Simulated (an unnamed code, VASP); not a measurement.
## Two plane-wave programs on Y2AlN3

```xyz
6
Lattice="5.5898 0.0000 0.0000 -2.7949 4.8409 0.0000 0.0000 0.0000 3.2136" Properties=species:S:1:pos:R:3 pbc="T T T"
Y     0.0000    3.2273    0.2724
Y     2.7949    1.6136    2.9412
Al    0.0000    0.0000    1.6068
N     1.8535    0.0000    1.6068
N    -0.9268    1.6052    1.6068
N     1.8682    3.2357    1.6068
```

Alike in both runs: functional PBE; k mesh 6 × 6 × 6; occupations gaussian, width 0.1 eV; no spin polarisation.

The unnamed code relaxed the structure, and its values are those at the end. VASP's run is a single point on that final structure, the one shown.

|  | VASP | unnamed code |
| --- | --- | --- |
| version | VASP 6.6.1 | unnamed code |
| potentials or method | VASP PAW PBE potentials, release 64 (Y_sv, Al, N) | scalar-relativistic, plane waves, PAW |
| plane-wave cutoff (eV) | 520 | 420 |
| valence electrons in the cell | 40 | 40 |

VASP gave:

- gap on the k mesh at the Fermi level (eV): 1.74
- least direct gap on the mesh (eV): 1.96
- pressure (GPa): -0.4
- rms of the force components (eV/Å): 0.006

Estimate the unnamed code's values.

gap on the k mesh at the Fermi level (eV): 1.75; least direct gap on the mesh (eV): 1.97; pressure (GPa): -0.2; rms of the force components (eV/Å): 0.008.

Cost of the runs:

- unnamed code: 16 s of wall time on 1 thread of an Intel Xeon Platinum 8488C (Sapphire Rapids), started by `dft run input.yaml --threads 1 --pin off --max-ram 2560MiB --backend cpu --events-out ev --progress --plain --runs-dir out`.

Each run was timed once on a shared host, so it is rough. The unnamed code's time covers its whole relaxation, of 2 steps. The unnamed code was a development build. These times show the scale of the cost.
